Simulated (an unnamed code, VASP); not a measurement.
Cd3Te2Se: VASP beside the unnamed code

The input INCAR:

```
SYSTEM = Cd3Te2Se
PREC     = Accurate       ! precision mode
ENCUT    = 600            ! plane-wave cutoff, eV
EDIFF    = 1E-6           ! SCF threshold, eV
ISMEAR   = 0              ! smearing method
SIGMA    = 0.1            ! smearing width, eV
LREAL    = .FALSE.        ! projectors in reciprocal space
LASPH    = .TRUE.         ! aspherical terms in the spheres
NELM     = 80             ! most SCF steps
ALGO     = Normal         ! electronic algorithm
ISIF     = 3              ! what is computed and relaxed
LWAVE    = .FALSE.        ! write WAVECAR
LCHARG   = .FALSE.        ! write CHGCAR
GGA      = PE             ! functional
IBRION   = 2              ! ionic algorithm
NSW      = 90             ! ionic steps
EDIFFG   = -0.04          ! ionic threshold
```

Contents of KPOINTS:

```
regular mesh
0
G
  6 6 1
  0 0 0
```

Contents of POSCAR:

```
Cd3Te2Se
1.0
    4.2993005600      0.0000000000      0.0000000000
   -2.1496502800      3.7233035000      0.0000000000
    0.0000000000      0.0000000000     21.1633441400
Cd Te Se
6 4 2
Direct
    0.3333333300      0.6666666700      0.0001215200
    0.3333333300      0.6666666700      0.3334548500
    0.3333333300      0.6666666700      0.6667881900
    0.6666666700      0.3333333300      0.1667881900
    0.6666666700      0.3333333300      0.5001215200
    0.6666666700      0.3333333300      0.8334548500
    0.3333333300      0.6666666700      0.4582118100
    0.3333333300      0.6666666700      0.7915451400
    0.6666666700      0.3333333300      0.2915451400
    0.6666666700      0.3333333300      0.9582118100
    0.3333333300      0.6666666700      0.1248784800
    0.6666666700      0.3333333300      0.6248784800
```

Input for the unnamed code:

```yaml
crystal:
  lattice:
    - [4.29930056, 0.0, 0.0]
    - [-2.14965028, 3.7233035, 0.0]
    - [0.0, 0.0, 21.16334414]
  atoms:
    - { symbol: Cd, position: [0.33333333, 0.66666667, 0.00012152] }
    - { symbol: Cd, position: [0.33333333, 0.66666667, 0.33345485] }
    - { symbol: Cd, position: [0.33333333, 0.66666667, 0.66678819] }
    - { symbol: Cd, position: [0.66666667, 0.33333333, 0.16678819] }
    - { symbol: Cd, position: [0.66666667, 0.33333333, 0.50012152] }
    - { symbol: Cd, position: [0.66666667, 0.33333333, 0.83345485] }
    - { symbol: Te, position: [0.33333333, 0.66666667, 0.45821181] }
    - { symbol: Te, position: [0.33333333, 0.66666667, 0.79154514] }
    - { symbol: Te, position: [0.66666667, 0.33333333, 0.29154514] }
    - { symbol: Te, position: [0.66666667, 0.33333333, 0.95821181] }
    - { symbol: Se, position: [0.33333333, 0.66666667, 0.12487848] }
    - { symbol: Se, position: [0.66666667, 0.33333333, 0.62487848] }
basis:
  ecutwfc: 420
kpoints:
  mp_grid: { grid: [6, 6, 1] }
hamiltonian:
  xc: pbe
scf:
  occupations: { method: gaussian, width: 0.1 }
  lower_state_search: "off"
output:
  forces: true
  stress: true
  eigenvalues: true
relax:
  adjacent_minimum: "off"
  f_tol: 0.04
  max_steps: 70
  cell: { stress_tol: 0.4 }
```

Alike in both runs: task relaxation of cell and atoms; functional PBE; k mesh 6 × 6 × 1; occupations gaussian, width 0.1 eV; no spin polarisation.

|  | VASP | unnamed code |
| --- | --- | --- |
| version | VASP 6.6.1 | unnamed code |
| potentials or method | VASP PAW PBE potentials, release 64 (Cd, Te, Se) | scalar-relativistic, plane waves, PAW |
| plane-wave cutoff (eV) | 600 | 420 |
| valence electrons in the cell | 108 | 216 |

VASP gave:

* gap on the k mesh at the Fermi level, each at its own relaxed structure (eV): 0.26
* relaxed volume (Å³/atom): 34.10
* relaxed length of the cell vector where the two differ most in proportion (Å): 4.584

Problem. Estimate the unnamed code's values.

Solution. gap on the k mesh at the Fermi level, each at its own relaxed structure (eV): 0.27; relaxed volume (Å³/atom): 34.03; relaxed length of the cell vector where the two differ most in proportion (Å): 4.580.

VASP's potentials hold 108 valence electrons a cell and the unnamed code's 216, so a difference there can come from the potentials and not from the codes.

Neither program's run includes spin-orbit coupling. Noted on VASP's run: the volume moved by over 15 %.

How long it took:

- unnamed code: 5.6 min of wall time on 1 thread of an Intel Xeon at 2.5 GHz (Skylake/Cascade Lake), started by `dft run input.yaml --threads 1 --pin off --max-ram 2560MiB --backend cpu --events-out ev --progress --plain --runs-dir out`.

Each time is that of a single run on a shared host, so it is rough. The unnamed code's time covers its whole relaxation, of 5 steps. The unnamed code was a development build. These times show the scale of the cost.
